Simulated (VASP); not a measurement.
# Al3BN2 (P6/mmm) in VASP: a series of runs, part 2 of 2

VASP 6.6.1. Earlier steps stand in the parts before.

### Step 3. Single point, PBE, collinear spin, ferromagnetic start

Input file INCAR:

```
SYSTEM = Al3BN2
PREC = Accurate ; ENCUT = 520
EDIFF = 1E-7 ; ISMEAR = 0
SIGMA = 0.1 ; LREAL = .FALSE.
LASPH = .TRUE. ; NELM = 150
ALGO = Normal ; ISIF = 2
LWAVE = .FALSE. ; LCHARG = .FALSE.
ISPIN = 2 ; MAGMOM = 0 0 0 0 1 1
LORBIT = 11 ; GGA = PE
NBANDS = 24
```

Input file KPOINTS:

```
regular mesh
0
G
  6 6 4
  0 0 0
```

Input file POSCAR:

```
Al3BN2
1.0
    5.1470261389      0.0000000000      0.0000000000
   -2.5735130694      4.4574553902      0.0000000000
    0.0000000000      0.0000000000      2.6986333879
Al B N
3 1 2
Direct
    0.5000000000      0.0000000000      0.5000000000
    0.0000000000      0.5000000000      0.5000000000
    0.5000000000      0.5000000000      0.5000000000
    0.0000000000      0.0000000000      0.5000000000
    0.3333333333      0.6666666667      0.0000000000
    0.6666666667      0.3333333333      0.0000000000
```

Potentials or basis: VASP PAW PBE potentials, release 64 (Al, B, N).

Command:

```bash
cat potpaw_PBE.64/Al/POTCAR potpaw_PBE.64/B/POTCAR potpaw_PBE.64/N/POTCAR > POTCAR
mpirun -np 1 vasp_std > vasp.out
```

OUTCAR:

```text
SYSTEM = Al3BN2
   PREC = Accurate
   ENCUT = 520
   EDIFF = 1E-7
   ISMEAR = 0
   LREAL = .FALSE.
   LASPH = .TRUE.
   NELM = 150
   ISIF = 2
   ISPIN = 2
   LORBIT = 11
   GGA = PE

 ion  position               nearest neighbor table
   1  0.500  0.000  0.500-   5 2.01   6 2.01   5 2.01   6 2.01   3 2.57   3 2.57   2 2.57   2 2.57
                             4 2.57   4 2.57
   2  0.000  0.500  0.500-   5 2.01   6 2.01   5 2.01   6 2.01   4 2.57   4 2.57   1 2.57   1 2.57
                             3 2.57   3 2.57
   3  0.500  0.500  0.500-   5 2.01   6 2.01   5 2.01   6 2.01   1 2.57   1 2.57   4 2.57   4 2.57
                             2 2.57   2 2.57
   4  0.000  0.000  0.500-   2 2.57   2 2.57   3 2.57   3 2.57   1 2.57   1 2.57
   5  0.333  0.667  0.000-   1 2.01   1 2.01   2 2.01   2 2.01   3 2.01   3 2.01
   6  0.667  0.333  0.000-   1 2.01   1 2.01   2 2.01   2 2.01   3 2.01   3 2.01

  LATTYP: Found a hexagonal cell.
 ALAT       =     5.1470261389
 C/A-ratio  =     0.5243092448

  Lattice vectors:

 A1 = (   5.1470261389,   0.0000000000,   0.0000000000)
 A2 = (  -2.5735130694,   4.4574553902,   0.0000000000)
 A3 = (   0.0000000000,   0.0000000000,   2.6986333879)

Analysis of symmetry for initial positions (statically):
=====================================================================
 Subroutine PRICEL returns:
 Original cell was already a primitive cell.

 Routine SETGRP: Setting up the symmetry group for a
 hexagonal supercell.

 Subroutine GETGRP returns: Found 24 space group operations
 (whereof 24 operations were pure point group operations)
 out of a pool of 24 trial point group operations.

The static configuration has the point symmetry D_6h.

Analysis of symmetry for dynamics (positions and initial velocities):
=====================================================================
 Subroutine PRICEL returns:
 Original cell was already a primitive cell.

 Routine SETGRP: Setting up the symmetry group for a
[... 181 lines left out ...]

 spin component 1

 k-point     1 :       0.0000    0.0000    0.0000
  band No.  band energies     occupation
      1      -9.6485      1.00000
      2      -7.8264      1.00000
      3       0.4138      1.00000
      4       0.4138      1.00000
      5       1.6021      1.00000
      6       2.3572      1.00000
[... 535 lines left out ...]
     22      16.9621      0.00000
     23      16.9621      0.00000
 Fermi energy:         8.0413436820

 spin component 2

 k-point     1 :       0.0000    0.0000    0.0000
  band No.  band energies     occupation
      1      -9.6906      1.00000
      2      -7.8719      1.00000
      3       0.3779      1.00000
      4       0.3779      1.00000
      5       1.4361      1.00000
      6       2.2859      1.00000
[... 535 lines left out ...]
     22      16.9192      0.00000
     23      16.9192      0.00000
 [bands above 23 left out]

------------------------ aborting loop because EDIFF is reached ----------------------------------------

  FORCE on cell =-STRESS in cart. coord.  units (eV):
  Direction    XX          YY          ZZ          XY          YZ          ZX
  --------------------------------------------------------------------------------------
  -------------------------------------------------------------------------------------
  Total       -0.1898074     -0.1898074     -0.1066185     -0.0000000      0.0000000     -0.0000000
  in kB       -4.9117518     -4.9117518     -2.7590277     -0.0000000      0.0000000     -0.0000000
  external PRESSURE =      -4.1941771 kB  Pullay stress =       0.0000000 kB

 VOLUME and BASIS-vectors are now :
 -----------------------------------------------------------------------------
  energy-cutoff  :      520.00
  volume of cell :       61.91
      direct lattice vectors                 reciprocal lattice vectors
     5.147026139  0.000000000  0.000000000     0.194286948  0.112171622  0.000000000
    -2.573513069  4.457455390  0.000000000     0.000000000  0.224343244  0.000000000
     0.000000000  0.000000000  2.698633388     0.000000000  0.000000000  0.370557929

 POSITION                                       TOTAL-FORCE (eV/Angst)
 -----------------------------------------------------------------------------------
      2.57351      0.00000      1.34932         0.000000     -0.000000      0.000000
     -1.28676      2.22873      1.34932         0.000000     -0.000000      0.000000
      1.28676      2.22873      1.34932         0.000000     -0.000000      0.000000
      0.00000      0.00000      1.34932         0.000000     -0.000000      0.000000
     -0.00000      2.97164      0.00000         0.000000      0.000000     -0.000000
      2.57351      1.48582      0.00000        -0.000000      0.000000      0.000000
 -----------------------------------------------------------------------------------
    total drift:                                0.000000     -0.000000      0.000000

  FREE ENERGIE OF THE ION-ELECTRON SYSTEM (eV)
  ---------------------------------------------------
  free  energy   TOTEN  =       -35.4827836018 eV

  energy  without entropy=      -35.4605683557  energy(sigma->0) =      -35.47167598

 total charge

# of ion       s       p       d       tot
------------------------------------------
    1        0.337   0.403   0.000   0.740
    2        0.337   0.403   0.000   0.740
    3        0.337   0.403   0.000   0.740
    4        0.680   0.872   0.000   1.552
    5        1.235   2.617   0.000   3.852
    6        1.235   2.617   0.000   3.852
--------------------------------------------------
tot          4.162   7.316   0.000  11.478

 magnetization (x)

# of ion       s       p       d       tot
------------------------------------------
    1       -0.002  -0.003   0.000  -0.005
    2       -0.002  -0.003   0.000  -0.005
    3       -0.002  -0.003   0.000  -0.005
    4       -0.005  -0.069   0.000  -0.074
    5       -0.001  -0.028   0.000  -0.029
    6       -0.001  -0.028   0.000  -0.029
--------------------------------------------------
tot         -0.011  -0.135   0.000  -0.145
```

Run time: 57 s. Hardware: 1 thread of Intel Xeon Platinum 8488C (Sapphire Rapids), shared host; peak memory 0.22 GiB.

What came out:

```yaml
Free_energy: -35.4828 eV
Pressure: -0.4 GPa
Net_moment: -0.30 μB per cell
Site_moments: Al -0.01; B -0.07; N -0.03 μB
Valence_electrons_inside_the_program's_atomic_spheres: Al 0.74; B 1.55; N 3.85
```

Levels at points of the mesh, in eV from the Fermi level:
Spin up:
```tsv
k point	band 9	band 10	band 11	band 12	band 13	band 14
(0.00, 0.00, 0.00)	-2.34	0.15	0.15	3.64	6.42	6.48
(0.50, 0.00, 0.00)	-2.46	-1.09	-0.50	2.90	5.63	5.77
(0.00, 0.00, 0.50)	-2.85	-0.77	-0.77	-0.75	1.65	1.65
(0.50, 0.00, 0.50)	-2.64	-1.59	-0.03	0.47	4.71	4.85
```
Spin down:
```csv
k point,band 7,band 8,band 9,band 10,band 11,band 12,band 13,band 14,band 15,band 16
"(0.00, 0.00, 0.00)",-5.76,-2.74,-2.38,0.02,0.02,3.57,6.41,6.45,6.80,6.80
"(0.50, 0.00, 0.00)",-4.10,-2.61,-2.50,-1.23,-0.64,2.83,5.55,5.71,6.17,6.69
"(0.00, 0.00, 0.50)",-3.26,-3.26,-3.03,-0.92,-0.92,-0.87,1.60,1.60,6.75,6.75
"(0.50, 0.00, 0.50)",-4.39,-3.63,-2.69,-1.72,-0.16,0.32,4.64,4.77,6.11,6.34
```

Caveat: the k points lie up to 0.58 Å⁻¹ apart; a moment this small can come from the mesh or the smearing.

### Step 4. Relaxation of cell and atoms, PBE

Input file INCAR:

```
PREC = Accurate
ENCUT = 600
EDIFF = 1E-6
ISMEAR = 0
SIGMA = 0.1
LREAL = F
LASPH = T
NELM = 100
ALGO = Normal
ISIF = 3
LWAVE = F
LCHARG = F
GGA = PE
IBRION = 2
NSW = 90
EDIFFG = -0.04
```

Input file KPOINTS:

```
Automatic mesh
0
Gamma
  6 6 6
```

POSCAR is that of step 3.

Command:

```bash
cat potpaw_PBE.64/Al/POTCAR potpaw_PBE.64/B/POTCAR potpaw_PBE.64/N/POTCAR > POTCAR
mpirun -np 1 vasp_std > vasp.out
```

Run time: 35 s. Hardware: 1 thread of Intel Xeon Platinum 8488C (Sapphire Rapids), shared host; peak memory 0.2 GiB.

The run converged. Its results:

```yaml
Free_energy: -35.5053 eV
Relaxed_volume: 10.30 Å³/atom
Relaxed_cell: a = 5.127 Å, b = 5.127 Å, c = 2.716 Å, α = 90.00°, β = 90.00°, γ = 120.00°
Space_group_after_relaxing_to_0.1_Å: P6/mmm (No. 191)
Energy_gained_by_relaxing: 0.6 meV/atom
Ionic_steps: 2
Pressure_after_relaxing: 0.0 GPa
Band_gap_on_the_k_mesh: zero (bands 11 and 12 overlap by 1.05 eV)
```

Stress tensor (GPa, compression positive):
```
 0.14  0.00  0.00
 0.00  0.14  0.00
 0.00  0.00 -0.41
```

Step by step:
```
step  energy change (eV)  largest force (eV/Å)  pressure (GPa)  volume (Å³)
   1              0.0000                0.0000           -0.14        61.91
   2             -0.0037                0.0000           -0.05        61.83
```

Final structure:
```
Al B N
1.0
     5.12731    0.00000    0.00000
    -2.56366    4.44038    0.00000
     0.00000    0.00000    2.71571
Al B N
3 1 2
Direct
  0.50000 0.00000 0.50000
  0.00000 0.50000 0.50000
  0.50000 0.50000 0.50000
  0.00000 0.00000 0.50000
  0.33333 0.66667 0.00000
  0.66667 0.33333 0.00000
```

Levels at points of the mesh, in eV from the Fermi level:
| k point | band 7 | band 8 | band 9 | band 10 | band 11 | band 12 | band 13 | band 14 | band 15 |
| --- | --- | --- | --- | --- | --- | --- | --- | --- | --- |
| (0.00, 0.00, 0.00) | -5.69 | -2.83 | -2.45 | 0.10 | 0.10 | 3.54 | 6.29 | 6.42 | 6.86 |
| (0.50, 0.00, 0.00) | -4.01 | -2.69 | -2.57 | -1.18 | -0.59 | 2.90 | 5.66 | 5.68 | 6.02 |
| (0.00, 0.00, 0.50) | -3.21 | -3.21 | -3.05 | -0.93 | -0.93 | -0.92 | 1.61 | 1.61 | 6.80 |
| (0.50, 0.00, 0.50) | -4.43 | -3.56 | -2.62 | -1.74 | -0.19 | 0.32 | 4.67 | 4.81 | 6.18 |

Caveat: the k points lie up to 0.39 Å⁻¹ apart in the final cell, too coarse for converged energies and pressures of a metal.

### Step 5. Overview

| task | spin | cell | k mesh | cutoff (eV) | gap on the mesh (eV) | pressure (GPa) |
| --- | --- | --- | --- | --- | --- | --- |
| single point | off | a = 5.131, b = 5.131, c = 2.714 Å, angles 90.0, 90.0, 120.0°, 6 atoms | 6 × 6 × 6 | 520 | none | -0.1 |
| single point | collinear, ferromagnetic start | a = 5.147, b = 5.147, c = 2.699 Å, angles 90.0, 90.0, 120.0°, 6 atoms | 6 × 6 × 4 | 520 | none | -0.4 |
| relaxation of cell and atoms | off | relaxed from a = 5.147, b = 5.147, c = 2.699 Å, angles 90.0, 90.0, 120.0°, 6 atoms | 6 × 6 × 6 | 600 | none | 0.0 |

Alike in all rows: level PBE; potentials or basis VASP PAW PBE potentials, release 64 (Al, B, N); smearing gaussian 0.1 eV.

Caveats: all runs use coarse meshes; a moment this small can come from the mesh or the smearing (at least some runs).

Absolute energies hang on the potentials; compare differences alone.
